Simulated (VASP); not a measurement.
# Be5Te2 (P6/mmm) in VASP: single point with PBE

Aim: the single point of Be5Te2 with PBE.

Everything below comes from runs of VASP 6.6.1. Logs are shortened: lines on timing, memory, paths and dates and some standing lists are left out, and cuts for length are marked.

## Step 1: The cell of the first run

Symmetry: P6/mmm, No. 191, hexagonal system. Conventional cell: a = 3.821 Å, b = 3.821 Å, c = 8.622 Å, α = 90.00°, β = 90.00°, γ = 120.00°. Be (site symmetry 6/mmm) has 6 Be at 2.21 Å and 2 Te at 2.58 Å within 2.9 Å. Within 2.9 Å of Be (site symmetry -6m2) lie 3 Be at 2.21 Å and 6 Te at 2.80 Å. Be (site symmetry -6m2) has 6 Be at 2.21 Å within 2.9 Å. Within 3.5 Å of Te (site symmetry 6mm) lie 13 Be at 2.58 to 3.39 Å and 1 Te at 3.46 Å.

The cell was generated, and may not be a known phase.

## Step 2: Single point, PBE

File INCAR:

```
SYSTEM = Be5Te2
  PREC = Accurate
  ENCUT = 600
  EDIFF = 1E-6
  ISMEAR = 0
  SIGMA = 0.2
  LREAL = .False.
  LASPH = .True.
  NELM = 120
  ALGO = Normal
  ISIF = 2
  LWAVE = .False.
  LCHARG = .False.
  GGA = PE
  NBANDS = 20
  GGA_COMPAT = .False.
```

File KPOINTS:

```
regular mesh
0
Gamma
  5 5 2
  0 0 0
```

File POSCAR:

```
Be5Te2
1.0
    3.8206028529     -0.0000000029      0.0000000000
   -1.9103014240      3.3087391298      0.0000000000
    0.0000000000      0.0000000000      8.6216585544
Be Te
5 2
Direct
    0.0000000000      0.0000000000      0.0000000000
    0.3333333333      0.6666666667      0.5000000000
    0.6666666667      0.3333333333      0.5000000000
    0.3333333333      0.6666666667      0.0000000000
    0.6666666667      0.3333333333      0.0000000000
    0.0000000000      0.0000000000      0.2991379529
    0.0000000000      0.0000000000      0.7008620471
```

Potentials or basis: VASP PAW PBE potentials, release 64 (Be, Te).

Run with:

```sh
$ cat potpaw_PBE.64/Be/POTCAR potpaw_PBE.64/Te/POTCAR > POTCAR
$ mpirun -np 1 vasp_std > vasp.out
```

OUTCAR:

```text
SYSTEM = Be5Te2
   PREC = Accurate
   ENCUT = 600
   EDIFF = 1E-6
   ISMEAR = 0
   LREAL = .False.
   LASPH = .True.
   NELM = 120
   ISIF = 2
   GGA = PE

 ion  position               nearest neighbor table
   1  0.000  0.000  0.000-   4 2.21   5 2.21   5 2.21   4 2.21   5 2.21   4 2.21   6 2.58   7 2.58

   2  0.333  0.667  0.500-   3 2.21   3 2.21   3 2.21   7 2.80   6 2.80   7 2.80   6 2.80   7 2.80
                             6 2.80
   3  0.667  0.333  0.500-   2 2.21   2 2.21   2 2.21   7 2.80   6 2.80   6 2.80   7 2.80   6 2.80
                             7 2.80
   4  0.333  0.667  0.000-   5 2.21   5 2.21   1 2.21   1 2.21   1 2.21   5 2.21
   5  0.667  0.333  0.000-   4 2.21   4 2.21   1 2.21   1 2.21   1 2.21   4 2.21
   6  0.000  0.000  0.299-   1 2.58   2 2.80   3 2.80   3 2.80   2 2.80   3 2.80   2 2.80   7 3.46

   7  0.000  0.000  0.701-   1 2.58   2 2.80   3 2.80   3 2.80   2 2.80   3 2.80   2 2.80   6 3.46

  LATTYP: Found a hexagonal cell.
 ALAT       =     3.8206028529
 C/A-ratio  =     2.2566225505

  Lattice vectors:

 A1 = (   3.8206028529,  -0.0000000029,   0.0000000000)
 A2 = (  -1.9103014240,   3.3087391298,   0.0000000000)
 A3 = (   0.0000000000,   0.0000000000,   8.6216585544)

Analysis of symmetry for initial positions (statically):
=====================================================================
 Subroutine PRICEL returns:
 Original cell was already a primitive cell.

 Routine SETGRP: Setting up the symmetry group for a
 hexagonal supercell.

 Subroutine GETGRP returns: Found 24 space group operations
 (whereof 24 operations were pure point group operations)
 out of a pool of 24 trial point group operations.

The static configuration has the point symmetry D_6h.

Analysis of symmetry for dynamics (positions and initial velocities):
=====================================================================
 Subroutine PRICEL returns:
 Original cell was already a primitive cell.

 Routine SETGRP: Setting up the symmetry group for a
 hexagonal supercell.

 Subroutine GETGRP returns: Found 24 space group operations
 (whereof 24 operations were pure point group operations)
 out of a pool of 24 trial point group operations.

The dynamic configuration has the point symmetry D_6h.

 Subroutine INISYM returns: Found 24 space group operations
 (whereof 24 operations are pure point group operations),
 and found     1 'primitive' translations

----------------------------------------------------------------------------------------

                                     Primitive cell

  volume of cell :     108.9896

  direct lattice vectors                    reciprocal lattice vectors
     3.820602853 -0.000000003  0.000000000     0.261738799  0.151114966  0.000000000
    -1.910301424  3.308739130  0.000000000     0.000000000  0.302229931  0.000000000
     0.000000000  0.000000000  8.621658554     0.000000000  0.000000000  0.115986964

  length of vectors
     3.820602853  3.820602853  8.621658554     0.302229931  0.302229931  0.115986964

  position of ions in fractional coordinates (direct lattice)
     0.000000000  0.000000000  0.000000000
     0.333333333  0.666666667  0.500000000
     0.666666667  0.333333333  0.500000000
     0.333333333  0.666666667  0.000000000
     0.666666667  0.333333333  0.000000000
     0.000000000  0.000000000  0.299137953
     0.000000000  0.000000000  0.700862047

  ion indices of the primitive-cell ions
   primitive index   ion index
                 1           1
                 2           2
                 3           3
                 4           4
                 5           5
                 6           6
                 7           7

----------------------------------------------------------------------------------------

 KPOINTS: regular mesh

Automatic generation of k-mesh.
 Grid dimensions read from file:
 generate k-points for:    5    5    2

 Generating k-lattice:

  Cartesian coordinates                     Fractional coordinates (reciprocal lattice)
     0.052347760  0.030222993  0.000000000     0.200000000  0.000000000  0.000000000
     0.000000000  0.060445986  0.000000000     0.000000000  0.200000000  0.000000000
     0.000000000  0.000000000  0.057993482     0.000000000  0.000000000  0.500000000

  Length of vectors
     0.060445986  0.060445986  0.057993482

  Shift w.r.t. Gamma in fractional coordinates (k-lattice)
     0.000000000  0.000000000  0.000000000

 Subroutine IBZKPT returns following result:
 ===========================================

 Found     10 irreducible k-points:

 Following reciprocal coordinates:
            Coordinates               Weight
  0.000000  0.000000  0.000000      1.000000
  0.200000  0.000000  0.000000      6.000000
  0.400000  0.000000  0.000000      6.000000
  0.200000  0.200000  0.000000      6.000000
  0.400000  0.200000  0.000000      6.000000
  0.000000  0.000000  0.500000      1.000000
  0.200000  0.000000  0.500000      6.000000
  0.400000  0.000000  0.500000      6.000000
  0.200000  0.200000  0.500000      6.000000
  0.400000  0.200000  0.500000      6.000000
   k-points           NKPTS =     10   k-points in BZ     NKDIM =     10   number of bands    NBANDS=     20
   number of dos      NEDOS =    301   number of ions     NIONS =      7
   total plane-waves  NPLWV =  71680
   dimension x,y,z NGX =    32 NGY =   32 NGZ =   70
   dimension x,y,z NGXF=    64 NGYF=   64 NGZF=  140
   ions per type =               5   2
   NGX,Y,Z   is equivalent  to a cutoff of  13.92, 13.92, 13.50 a.u.
   NGXF,Y,Z  is equivalent  to a cutoff of  27.85, 27.85, 27.00 a.u.
 SYSTEM =  Be5Te2
   PREC   = accura    normal or accurate (medium, high low for compatibility)
   ISTART =      0    job   : 0-new  1-cont  2-samecut
   ICHARG =      2    charge: 1-file 2-atom 10-const
   ISPIN  =      1    spin polarized calculation?
   LNONCOLLINEAR =      F non collinear calculations
   LSORBIT =      F    spin-orbit coupling
   LASPH  =      T    aspherical Exc in radial PAW
   ENCUT  =  600.0 eV  44.10 Ry    6.64 a.u.   7.63  7.63 17.22*2*pi/ulx,y,z
   NELM   =    120;   NELMIN=  2; NELMDL= -5     # of ELM steps
   EDIFF  = 0.1E-05   stopping-criterion for ELM
   LREAL  =      F    real-space projection
   EDIFFG = 0.1E-04   stopping-criterion for IOM
   NSW    =      0    number of steps for IOM
   IBRION =     -1    ionic relax: 0-MD 1-quasi-New 2-CG
   NFREE  =      0    steps in history (QN), initial steepest desc. (CG)
   ISIF   =      2    stress and relaxation
   ISYM   =      2    0-nonsym 1-usesym 2-fastsym
   POTIM  = 0.5000    time-step for ionic-motion
   TEBEG  =    0.0;   TEEND  =   0.0 temperature during run
   PSTRESS=    0.0 pullay stress
   NELECT =      22.0000    total number of electrons
   NUPDOWN=      -1.0000    fix difference up-down
   EMIN   =  10.00;   EMAX   =-10.00  energy-range for DOS
   EFERMI =   0.00;   METHOD = LEGACY
   ISMEAR =     0;   SIGMA  =   0.20  broadening in eV -4-tet -1-fermi 0-gaus
   EFERMI_NEDOS =   21; number of points for ismear=-14 and -15
   IALGO  =     38    algorithm
   IMIX   =      4    mixing-type and parameters
     AMIX     =   0.40;   BMIX     =  1.00
     AMIX_MAG =   1.60;   BMIX_MAG =  1.00
  volume/ion in A,a.u.               =      15.57       105.07
  Fermi-wavevector in a.u.,A,eV,Ry     =   0.960330  1.814761 12.547760  0.922234
  Thomas-Fermi vector in A             =   2.089605
   LORBIT       =      0    0 simple, 1 ext, 2 COOP (PROOUT), +10 PAW based schemes
   GGA     = PE    functional components
   LHFCALC =     F    Hartree Fock is set to
   AEXX    =    0.0000 exact exchange contribution
   IVDW    =     0    specifies the selected vdW correction
   LEPSILON=     F    determine dielectric tensor
   LRPA    =     F    only Hartree local field effects (RPA)
 non-spin polarized calculation
 Gauss-broadening in eV      SIGMA  =   0.20
  energy-cutoff  :      600.00
  volume of cell :      108.99
 maximum number of plane-waves:      3666
 NGX is ok and might be reduce to    32

 number of electron      21.9999999 magnetization

 Free energy of the ion-electron system (eV)
  ---------------------------------------------------
  ext. energy  EPLUGINS =         0.00000000
  ---------------------------------------------------
  free energy    TOTEN  =       -21.85677486 eV

  energy without entropy =      -21.80002217  energy(sigma->0) =      -21.82839852

 E-fermi :   6.5817     XC(G=0):  -9.8118

 val. band max:        6.5622955147   @ k =   0.4000   0.0000   0.5000
 cond. band min:       6.6091399264   @ k =   0.0000   0.0000   0.0000
 fundamental gap:      0.0468444118
 Fermi energy:         6.5816603335

 k-point     1 :       0.0000    0.0000    0.0000
  band No.  band energies     occupation
      1      -6.9803      2.00000
      2      -5.9018      2.00000
      3      -1.7256      2.00000
      4       2.1220      2.00000
      5       2.3958      2.00000
      6       5.2444      2.00000
[... 12 lines left out ...]
     19      11.8351      0.00000
     20      12.3319      0.00000

 k-point     2 :       0.2000    0.0000    0.0000
  band No.  band energies     occupation
      1      -6.6071      2.00000
      2      -5.5350      2.00000
      3      -1.3180      2.00000
      4       1.8666      2.00000
      5       2.5608      2.00000
      6       3.3298      2.00000
[... 12 lines left out ...]
     19      11.4235      0.00000
     20      12.0779      0.00000

 k-point     3 :       0.4000    0.0000    0.0000
  band No.  band energies     occupation
      1      -5.7801      2.00000
      2      -4.7489      2.00000
      3      -0.3893      2.00000
      4      -0.1844      2.00000
      5       1.4983      2.00000
      6       2.3815      2.00000
[... 12 lines left out ...]
     19      12.7521      0.00000
     20      13.6025      0.00000

 k-point     4 :       0.2000    0.2000    0.0000
  band No.  band energies     occupation
      1      -5.9816      2.00000
      2      -4.9356      2.00000
      3      -0.5538      2.00000
      4       0.5248      2.00000
      5       2.0449      2.00000
      6       2.3522      2.00000
[... 12 lines left out ...]
     19      11.4899      0.00000
     20      11.8946      0.00000

 k-point     5 :       0.4000    0.2000    0.0000
  band No.  band energies     occupation
      1      -5.4503      2.00000
      2      -4.4504      2.00000
      3      -0.4369      2.00000
      4       0.3902      2.00000
      5       1.2063      2.00000
      6       1.4873      2.00000
[... 12 lines left out ...]
     19      13.3663      0.00000
     20      13.5361      0.00000

 k-point     6 :       0.0000    0.0000    0.5000
  band No.  band energies     occupation
      1      -6.9372      2.00000
      2      -6.0028      2.00000
      3      -0.6121      2.00000
      4      -0.4819      2.00000
      5       5.3632      2.00000
      6       5.3853      2.00000
[... 12 lines left out ...]
     19      11.3094      0.00000
     20      12.3876      0.00000

 k-point     7 :       0.2000    0.0000    0.5000
  band No.  band energies     occupation
      1      -6.5653      2.00000
      2      -5.6325      2.00000
      3      -0.2097      2.00000
      4      -0.1339      2.00000
      5       2.5184      2.00000
      6       3.4759      2.00000
[... 12 lines left out ...]
     19      11.7690      0.00000
     20      12.0417      0.00000

 k-point     8 :       0.4000    0.0000    0.5000
  band No.  band energies     occupation
      1      -5.7441      2.00000
      2      -4.8291      2.00000
      3      -0.2920      2.00000
      4       0.6762      2.00000
      5       0.9258      2.00000
      6       1.3242      2.00000
[... 12 lines left out ...]
     19      11.5357      0.00000
     20      11.7839      0.00000

 k-point     9 :       0.2000    0.2000    0.5000
  band No.  band energies     occupation
      1      -5.9435      2.00000
      2      -5.0219      2.00000
      3       0.2242      2.00000
      4       0.5238      2.00000
      5       1.1748      2.00000
      6       2.0260      2.00000
[... 12 lines left out ...]
     19      12.3628      0.00000
     20      12.4338      0.00000

 k-point    10 :       0.4000    0.2000    0.5000
  band No.  band energies     occupation
      1      -5.4182      2.00000
      2      -4.5196      2.00000
      3      -0.3332      2.00000
      4       0.8683      2.00000
      5       1.0911      2.00000
      6       1.5234      2.00000
[... 12 lines left out ...]
     19      11.4783      0.00000
     20      11.9741      0.00000

------------------------ aborting loop because EDIFF is reached ----------------------------------------

  FORCE on cell =-STRESS in cart. coord.  units (eV):
  Direction    XX          YY          ZZ          XY          YZ          ZX
  --------------------------------------------------------------------------------------
  -------------------------------------------------------------------------------------
  Total        0.0869918      0.0869918     -0.3443316     -0.0000000     -0.0000000      0.0000000
  in kB        1.2788033      1.2788033     -5.0617680     -0.0000000     -0.0000000      0.0000000
  external PRESSURE =      -0.8347205 kB  Pullay stress =       0.0000000 kB

 VOLUME and BASIS-vectors are now :
 -----------------------------------------------------------------------------
  energy-cutoff  :      600.00
  volume of cell :      108.99
      direct lattice vectors                 reciprocal lattice vectors
     3.820602853 -0.000000003  0.000000000     0.261738799  0.151114966  0.000000000
    -1.910301424  3.308739130  0.000000000     0.000000000  0.302229931  0.000000000
     0.000000000  0.000000000  8.621658554     0.000000000  0.000000000  0.115986964

 POSITION                                       TOTAL-FORCE (eV/Angst)
 -----------------------------------------------------------------------------------
      0.00000      0.00000      0.00000         0.000000     -0.000000      0.000000
      0.00000      2.20583      4.31083        -0.000000     -0.000000      0.000000
      1.91030      1.10291      4.31083         0.000000      0.000000      0.000000
      0.00000      2.20583      0.00000        -0.000000     -0.000000      0.000000
      1.91030      1.10291      0.00000         0.000000      0.000000      0.000000
      0.00000      0.00000      2.57907         0.000000      0.000000     -0.036259
      0.00000      0.00000      6.04259         0.000000     -0.000000      0.036259
 -----------------------------------------------------------------------------------
    total drift:                                0.000000     -0.000000     -0.000000

  FREE ENERGIE OF THE ION-ELECTRON SYSTEM (eV)
  ---------------------------------------------------
  free  energy   TOTEN  =       -21.8567748627 eV

  energy  without entropy=      -21.8000221683  energy(sigma->0) =      -21.82839852
```

Run time: 34 s. Hardware: 1 thread of Intel Xeon 8481C, shared host; peak memory 0.25 GiB.

What came out:

* Free energy: -21.8568 eV
* Pressure: -0.1 GPa
* Largest force: 0.036 eV/Å
* Band gap on the k mesh: zero (bands 11 and 12 overlap by 0.33 eV)

Forces in eV/Å, atoms in the order of the input:
```
Be   0.000  0.000  0.000
Be   0.000  0.000  0.000
Be   0.000  0.000  0.000
Be   0.000  0.000  0.000
Be   0.000  0.000  0.000
Te   0.000  0.000 -0.036
Te   0.000  0.000  0.036
```

Caveat: the k points lie up to 0.38 Å⁻¹ apart; semilocal functionals underestimate gaps, and a narrow one can read as zero; spin-orbit coupling is left out, which moves the levels of the heavy elements.

The gap in the log of VASP goes by the Fermi energy; the results here count the filled bands.